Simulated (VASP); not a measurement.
# NaIr3Au5 in VASP: further runs

The runs below take NaIr3Au5 through single point, with PBE.

Program: VASP 6.6.1. These are calculated values, not measurements. Logs are shortened: lines on timing, memory, paths and dates and some standing lists are left out, and cuts for length are marked.

## (1) The cell of the first run

Symmetry: P-62m, No. 189, hexagonal system. The conventional cell has a = 8.089 Å, b = 8.089 Å, c = 2.673 Å, α = 90.00°, β = 90.00°, γ = 120.00°. Within 3.5 Å of Na (site symmetry -62m) lie 2 Na at 2.67 Å and 6 Au at 2.82 Å and 3 Ir at 2.84 Å. Within 3.5 Å of Ir (site symmetry m2m) lie 2 Ir at 2.67 Å and 1 Na at 2.84 Å and 10 Au at 2.95 to 3.08 Å. Within 3.5 Å of Au (site symmetry m2m) lie 4 Au at 2.67 to 2.81 Å and 2 Na at 2.82 Å and 6 Ir at 2.99 to 3.08 Å. Au (site symmetry -6) has 5 Au at 2.67 to 2.81 Å and 6 Ir at 2.95 Å within 3.5 Å.

## (2) Single point, PBE

INCAR

```
SYSTEM = NaIr3Au5
PREC     = Accurate       ! precision mode
ENCUT    = 520            ! plane-wave cutoff, eV
EDIFF    = 1E-6           ! SCF threshold, eV
ISMEAR   = 0              ! smearing method
SIGMA    = 0.2            ! smearing width, eV
LREAL    = .False.        ! projectors in reciprocal space
LASPH    = .True.         ! aspherical terms in the spheres
NELM     = 60             ! most SCF steps
ALGO     = Fast           ! electronic algorithm
ISIF     = 2              ! what is computed and relaxed
LWAVE    = .False.        ! write WAVECAR
LCHARG   = .False.        ! write CHGCAR
GGA      = PE             ! functional
NBANDS   = 54             ! bands
```

KPOINTS

```
Automatic mesh
0
Gamma
  8 3 3
  0 0 0
```

POSCAR

```
NaIr3Au5
1.0
    0.0000000000      0.0000000000      2.6725517698
    8.0894912678      0.0000000000      0.0000000000
   -4.0447456339      7.0057049416      0.0000000000
Na Ir Au
1 3 5
Direct
    0.0000000000      0.0000000000      0.0000000000
    0.0000000000      0.6493330247      1.0000000000
    0.0000000000      0.0000000000      0.6493330247
    0.0000000000      0.3506669753      0.3506669753
    0.5000000000      0.3064797112      0.0000000000
    0.5000000000      0.0000000000      0.3064797112
    0.5000000000      0.6935202888      0.6935202888
    0.5000000000      0.3333333333      0.6666666667
    0.5000000000      0.6666666667      0.3333333333
```

Potentials or basis: VASP PAW PBE potentials, release 64 (Na_pv, Ir, Au).

On the command line:

```console
$ cat potpaw_PBE.64/Na_pv/POTCAR potpaw_PBE.64/Ir/POTCAR potpaw_PBE.64/Au/POTCAR > POTCAR
$ mpirun -np 1 vasp_std > vasp.out
```

OUTCAR:

```text
SYSTEM = NaIr3Au5
   PREC = Accurate
   ENCUT = 520
   EDIFF = 1E-6
   ISMEAR = 0
   LREAL = .False.
   LASPH = .True.
   NELM = 60
   ISIF = 2
   GGA = PE

 ion  position               nearest neighbor table
   1  0.000  0.000  0.000-   6 2.82   7 2.82   6 2.82   7 2.82   5 2.82   5 2.82   3 2.84   4 2.84
                             2 2.84
   2  0.000  0.649  0.000-   1 2.84   9 2.95   9 2.95   8 2.95   8 2.95   6 2.99   7 2.99   6 2.99
                             7 2.99   5 3.08   5 3.08
   3  0.000  0.000  0.649-   1 2.84   8 2.95   8 2.95   9 2.95   9 2.95   5 2.99   5 2.99   7 2.99
                             7 2.99   6 3.08   6 3.08
   4  0.000  0.351  0.351-   1 2.84   8 2.95   8 2.95   9 2.95   9 2.95   5 2.99   5 2.99   6 2.99
                             6 2.99   7 3.08   7 3.08
   5  0.500  0.306  0.000-   8 2.81   9 2.81   1 2.82   1 2.82   4 2.99   3 2.99   3 2.99   4 2.99
                             2 3.08   2 3.08
   6  0.500  0.000  0.306-   9 2.81   8 2.81   1 2.82   1 2.82   2 2.99   2 2.99   4 2.99   4 2.99
                             3 3.08   3 3.08
   7  0.500  0.694  0.694-   9 2.81   8 2.81   1 2.82   1 2.82   2 2.99   2 2.99   3 2.99   3 2.99
                             4 3.08   4 3.08
   8  0.500  0.333  0.667-   5 2.81   6 2.81   7 2.81   3 2.95   3 2.95   2 2.95   2 2.95   4 2.95
                             4 2.95
   9  0.500  0.667  0.333-   6 2.81   5 2.81   7 2.81   2 2.95   2 2.95   3 2.95   3 2.95   4 2.95
                             4 2.95

  LATTYP: Found a hexagonal cell.
 ALAT       =     8.0894912678
 C/A-ratio  =     0.3303732808

  Lattice vectors:

 A1 = (   8.0894912678,   0.0000000000,   0.0000000000)
 A2 = (  -4.0447456339,   7.0057049416,   0.0000000000)
 A3 = (   0.0000000000,   0.0000000000,   2.6725517698)

Analysis of symmetry for initial positions (statically):
=====================================================================
 Subroutine PRICEL returns:
 Original cell was already a primitive cell.

 Routine SETGRP: Setting up the symmetry group for a
 hexagonal supercell.

 Subroutine GETGRP returns: Found 12 space group operations
 (whereof 12 operations were pure point group operations)
 out of a pool of 24 trial point group operations.

The static configuration has the point symmetry D_3h.

Analysis of symmetry for dynamics (positions and initial velocities):
=====================================================================
 Subroutine PRICEL returns:
 Original cell was already a primitive cell.

 Routine SETGRP: Setting up the symmetry group for a
 hexagonal supercell.

 Subroutine GETGRP returns: Found 12 space group operations
 (whereof 12 operations were pure point group operations)
 out of a pool of 24 trial point group operations.

The dynamic configuration has the point symmetry D_3h.

 Subroutine INISYM returns: Found 12 space group operations
 (whereof 12 operations are pure point group operations),
 and found     1 'primitive' translations

----------------------------------------------------------------------------------------

                                     Primitive cell

  volume of cell :     151.4604

  direct lattice vectors                    reciprocal lattice vectors
     0.000000000  0.000000000  2.672551770     0.000000000  0.000000000  0.374174230
     8.089491268  0.000000000  0.000000000     0.123617168  0.071370405  0.000000000
    -4.044745634  7.005704942  0.000000000     0.000000000  0.142740810  0.000000000

  length of vectors
     2.672551770  8.089491268  8.089491268     0.374174230  0.142740810  0.142740810

  position of ions in fractional coordinates (direct lattice)
     0.000000000  0.000000000  0.000000000
     0.000000000  0.649333025  0.000000000
     0.000000000  0.000000000  0.649333025
     0.000000000  0.350666975  0.350666975
     0.500000000  0.306479711  0.000000000
     0.500000000  0.000000000  0.306479711
     0.500000000  0.693520289  0.693520289
     0.500000000  0.333333333  0.666666667
     0.500000000  0.666666667  0.333333333

  ion indices of the primitive-cell ions
   primitive index   ion index
                 1           1
                 2           2
                 3           3
                 4           4
                 5           5
                 6           6
                 7           7
                 8           8
                 9           9

----------------------------------------------------------------------------------------

 KPOINTS: Automatic mesh

Automatic generation of k-mesh.
 Grid dimensions read from file:
 generate k-points for:    8    3    3

 Generating k-lattice:

  Cartesian coordinates                     Fractional coordinates (reciprocal lattice)
     0.000000000  0.000000000  0.046771779     0.125000000  0.000000000  0.000000000
     0.041205723  0.023790135  0.000000000     0.000000000  0.333333333  0.000000000
     0.000000000  0.047580270  0.000000000     0.000000000  0.000000000  0.333333333

  Length of vectors
     0.046771779  0.047580270  0.047580270

  Shift w.r.t. Gamma in fractional coordinates (k-lattice)
     0.000000000  0.000000000  0.000000000

 Subroutine IBZKPT returns following result:
 ===========================================

 Found     15 irreducible k-points:

 Following reciprocal coordinates:
            Coordinates               Weight
  0.000000  0.000000  0.000000      1.000000
  0.125000  0.000000  0.000000      2.000000
  0.250000  0.000000  0.000000      2.000000
  0.375000  0.000000  0.000000      2.000000
  0.500000  0.000000  0.000000      1.000000
  0.000000  0.333333  0.000000      6.000000
  0.125000  0.333333  0.000000     12.000000
  0.250000  0.333333  0.000000     12.000000
  0.375000  0.333333  0.000000     12.000000
  0.500000  0.333333  0.000000      6.000000
  0.000000  0.333333  0.333333      2.000000
  0.125000  0.333333  0.333333      4.000000
  0.250000  0.333333  0.333333      4.000000
  0.375000  0.333333  0.333333      4.000000
  0.500000  0.333333  0.333333      2.000000
   k-points           NKPTS =     15   k-points in BZ     NKDIM =     15   number of bands    NBANDS=     54
   number of dos      NEDOS =    301   number of ions     NIONS =      9
   total plane-waves  NPLWV =  72000
   dimension x,y,z NGX =    20 NGY =   60 NGZ =   60
   dimension x,y,z NGXF=    40 NGYF=  120 NGZF=  120
   ions per type =               1   3   5
   NGX,Y,Z   is equivalent  to a cutoff of  12.44, 12.33, 12.33 a.u.
   NGXF,Y,Z  is equivalent  to a cutoff of  24.88, 24.66, 24.66 a.u.
 SYSTEM =  NaIr3Au5
   PREC   = accura    normal or accurate (medium, high low for compatibility)
   ISTART =      0    job   : 0-new  1-cont  2-samecut
   ICHARG =      2    charge: 1-file 2-atom 10-const
   ISPIN  =      1    spin polarized calculation?
   LNONCOLLINEAR =      F non collinear calculations
   LSORBIT =      F    spin-orbit coupling
   LASPH  =      T    aspherical Exc in radial PAW
   ENCUT  =  520.0 eV  38.22 Ry    6.18 a.u.   4.97 15.04 15.04*2*pi/ulx,y,z
   NELM   =     60;   NELMIN=  2; NELMDL= -5     # of ELM steps
   EDIFF  = 0.1E-05   stopping-criterion for ELM
   LREAL  =      F    real-space projection
   EDIFFG = 0.1E-04   stopping-criterion for IOM
   NSW    =      0    number of steps for IOM
   IBRION =     -1    ionic relax: 0-MD 1-quasi-New 2-CG
   NFREE  =      0    steps in history (QN), initial steepest desc. (CG)
   ISIF   =      2    stress and relaxation
   ISYM   =      2    0-nonsym 1-usesym 2-fastsym
   POTIM  = 0.5000    time-step for ionic-motion
   TEBEG  =    0.0;   TEEND  =   0.0 temperature during run
   PSTRESS=    0.0 pullay stress
   NELECT =      89.0000    total number of electrons
   NUPDOWN=      -1.0000    fix difference up-down
   EMIN   =  10.00;   EMAX   =-10.00  energy-range for DOS
   EFERMI =   0.00;   METHOD = LEGACY
   ISMEAR =     0;   SIGMA  =   0.20  broadening in eV -4-tet -1-fermi 0-gaus
   EFERMI_NEDOS =   21; number of points for ismear=-14 and -15
   IALGO  =     68    algorithm
   IMIX   =      4    mixing-type and parameters
     AMIX     =   0.40;   BMIX     =  1.00
     AMIX_MAG =   1.60;   BMIX_MAG =  1.00
  volume/ion in A,a.u.               =      16.83       113.57
  Fermi-wavevector in a.u.,A,eV,Ry     =   1.371214  2.591218 25.582037  1.880227
  Thomas-Fermi vector in A             =   2.496930
   LORBIT       =      0    0 simple, 1 ext, 2 COOP (PROOUT), +10 PAW based schemes
   GGA     = PE    functional components
   LHFCALC =     F    Hartree Fock is set to
   AEXX    =    0.0000 exact exchange contribution
   IVDW    =     0    specifies the selected vdW correction
   LEPSILON=     F    determine dielectric tensor
   LRPA    =     F    only Hartree local field effects (RPA)
 non-spin polarized calculation
 RMM-DIIS sequential band-by-band and
 Gauss-broadening in eV      SIGMA  =   0.20
  energy-cutoff  :      520.00
  volume of cell :      151.46
 maximum number of plane-waves:      4114
 NGX is ok and might be reduce to    20
   NGX =  9   NGY = 31   NGZ = 31

 number of electron      88.9999984 magnetization

 Free energy of the ion-electron system (eV)
  ---------------------------------------------------
  ext. energy  EPLUGINS =         0.00000000
  ---------------------------------------------------
  free energy    TOTEN  =       -40.12292551 eV

  energy without entropy =      -39.90989480  energy(sigma->0) =      -40.01641016

 E-fermi :   7.8528     XC(G=0): -12.4269

 val. band max:        7.8514418007   @ k =   0.3750   0.3333   0.0000
 cond. band min:       7.8935187278   @ k =   0.0000   0.3333   0.0000
 fundamental gap:      0.0420769272
 Fermi energy:         7.8527701801

 k-point     1 :       0.0000    0.0000    0.0000
  band No.  band energies     occupation
      1     -15.3129      2.00000
      2     -15.3129      2.00000
      3     -15.1958      2.00000
      4      -1.2590      2.00000
      5       0.7512      2.00000
      6       0.8531      2.00000
[... 46 lines left out ...]
     53      12.7704      0.00000
     54      12.9992      0.00000
[... 796 lines left out ...]
     53      13.2414      0.00000
     54      13.2414      0.00000

------------------------ aborting loop because EDIFF is reached ----------------------------------------

  FORCE on cell =-STRESS in cart. coord.  units (eV):
  Direction    XX          YY          ZZ          XY          YZ          ZX
  --------------------------------------------------------------------------------------
  -------------------------------------------------------------------------------------
  Total       -0.1465565     -0.1465565      0.8215732      0.0000000     -0.0000000      0.0000000
  in kB       -1.5503024     -1.5503024      8.6907578      0.0000000     -0.0000000      0.0000000
  external PRESSURE =       1.8633844 kB  Pullay stress =       0.0000000 kB

 VOLUME and BASIS-vectors are now :
 -----------------------------------------------------------------------------
  energy-cutoff  :      520.00
  volume of cell :      151.46
      direct lattice vectors                 reciprocal lattice vectors
     0.000000000  0.000000000  2.672551770     0.000000000  0.000000000  0.374174230
     8.089491268  0.000000000  0.000000000     0.123617168  0.071370405  0.000000000
    -4.044745634  7.005704942  0.000000000     0.000000000  0.142740810  0.000000000

 POSITION                                       TOTAL-FORCE (eV/Angst)
 -----------------------------------------------------------------------------------
      0.00000      0.00000      0.00000        -0.000000     -0.000000      0.000000
      5.25277      0.00000      0.00000        -0.012980     -0.000000     -0.000000
     -2.62639      4.54904      0.00000         0.006490     -0.011241      0.000000
      1.41836      2.45667      0.00000         0.006490      0.011241     -0.000000
      2.47926      0.00000      1.33628        -0.002618     -0.000000      0.000000
     -1.23963      2.14711      1.33628         0.001309     -0.002267      0.000000
      2.80511      4.85860      1.33628         0.001309      0.002267      0.000000
     -0.00000      4.67047      1.33628        -0.000000     -0.000000      0.000000
      4.04475      2.33523      1.33628        -0.000000     -0.000000      0.000000
 -----------------------------------------------------------------------------------
    total drift:                               -0.000001     -0.000001     -0.000000

  FREE ENERGIE OF THE ION-ELECTRON SYSTEM (eV)
  ---------------------------------------------------
  free  energy   TOTEN  =       -40.1229255090 eV

  energy  without entropy=      -39.9098948017  energy(sigma->0) =      -40.01641016
```

Wall time 1.9 min (1 thread of AMD EPYC 7R13 (Zen 3), shared host); peak memory 0.28 GiB.

What came out:

```
Free energy            : -40.1229 eV
Pressure               : 0.2 GPa
Largest force          : 0.013 eV/Å
Band gap on the k mesh : zero (an odd number of electrons rules out a gap without spin polarisation)
```

Forces on the atoms (eV/Å):
```
Na   0.000  0.000  0.000
Ir  -0.013  0.000  0.000
Ir   0.006 -0.011  0.000
Ir   0.006  0.011  0.000
Au  -0.003  0.000  0.000
Au   0.001 -0.002  0.000
Au   0.001  0.002  0.000
Au   0.000  0.000  0.000
Au   0.000  0.000  0.000
```

Caveat: spin-orbit coupling is left out, which moves the levels of the heavy elements.

## (3) Single point, PBE

INCAR

```
ALGO = Fast
EDIFF = 1E-6
ENCUT = 520
GGA = PE
ISIF = 2
ISMEAR = 0
LASPH = True
LCHARG = False
LREAL = False
LWAVE = False
NBANDS = 54
NELM = 80
PREC = Accurate
SIGMA = 0.2
```

KPOINTS

```
k-points
0
Gamma
  8 3 3
```

POSCAR

```
NaIr3Au5
1.0
   -0.0001004249     -0.0004297486      2.6804363509
    8.0794318985     -0.0045719786     -0.0007011029
   -4.0439220588      6.9999744101     -0.0009627003
Na Ir Au
1 3 5
Direct
   -0.0000682935      0.0000314208     -0.0000921713
   -0.0003904747      0.6492053564      1.0000422119
    0.0002038972     -0.0000466192      0.6492828637
    0.0000356334      0.3509357317      0.3509345788
    0.4998804686      0.3060071333      0.0000940536
    0.5004355686     -0.0000016357      0.3055405973
    0.5000651945      0.6938968878      0.6940336303
    0.4998490208      0.3330677963      0.6666555003
    0.4999889852      0.6669039284      0.3335087355
```

Potentials or basis: VASP PAW PBE potentials, release 64 (Na_pv, Ir, Au).

On the command line:

```console
$ cat potpaw_PBE.64/Na_pv/POTCAR potpaw_PBE.64/Ir/POTCAR potpaw_PBE.64/Au/POTCAR > POTCAR
$ mpirun -np 1 vasp_std > vasp.out
```

It took 4.8 min on 1 thread of AMD EPYC 7R13 (Zen 3), shared host; peak memory 0.38 GiB.

The run converged. Its results:

```
Free energy            : -40.1245 eV
Pressure               : -0.1 GPa
Largest force          : 0.018 eV/Å
Band gap on the k mesh : zero (an odd number of electrons rules out a gap without spin polarisation)
```

Forces in eV/Å, atoms in the order of the input:
```
Na   0.000  0.000  0.001
Ir  -0.018 -0.001  0.002
Ir   0.010 -0.015  0.000
Ir   0.008  0.015  0.000
Au   0.014 -0.001  0.001
Au  -0.009  0.014 -0.001
Au  -0.008 -0.013 -0.001
Au   0.002  0.001  0.000
Au   0.000  0.000  0.000
```

Stress tensor (GPa, compression positive):
```
-0.13  0.02  0.01
 0.02 -0.13  0.01
 0.01  0.01  0.06
```

Levels at points of the mesh, in eV from the Fermi level:
```csv
k point,band 41,band 42,band 43,band 44,band 45,band 46,band 47,band 48
"(0.00, 0.00, 0.00)",-0.99,-0.69,-0.69,-0.53,0.17,0.23,0.23,0.31
"(0.50, 0.00, 0.00)",-0.30,0.50,0.50,1.42,1.53,1.53,3.06,3.06
```

Caveat: spin-orbit coupling is left out, which moves the levels of the heavy elements.

(Continued in part 2 of 2.)

The gap in the log of VASP goes by the Fermi energy; the results here count the filled bands.